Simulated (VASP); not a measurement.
Runs of VASP 6.6.1 on ZrO2. The cell holds a slab with vacuum, 3 atoms: a = 3.266 Å, b = 3.266 Å, c = 29.283 Å, α = 90.00°, β = 90.00°, γ = 120.00°. 

| k mesh | smearing | gap on the mesh (eV) | largest force (eV/Å) |
| --- | --- | --- | --- |
| 4 × 4 × 1 | gaussian 0.01 eV | (a) | 0.25 |
| 6 × 6 × 1 | gaussian 0.01 eV | 4.46 | 0.26 |
| 6 × 6 × 1 | methfessel-paxton 0.001 eV | 4.46 | 0.26 |
| 3 × 3 × 1 | gaussian 0.01 eV | 4.54 | 0.21 |

Alike in all rows: task single point; level PBE; potentials or basis VASP PAW PBE potentials, release 64 (Zr_sv, O); no spin polarisation; cell as given; cutoff (eV) 520.

Q: Fill in the values left out.

A: (a) 4.61.

Caveats: some runs use coarse meshes.

A k mesh can miss the band edges, and the runs leave out spin-orbit coupling on Zr.

Time and hardware: 4 timed runs behind this (PBE single point; inputs of 3 atoms) took 40 s to 3.3 min of wall time each, on one MPI rank of Intel Xeon (Emerald Rapids) or Intel Xeon 8481C. The hosts were shared with other jobs.
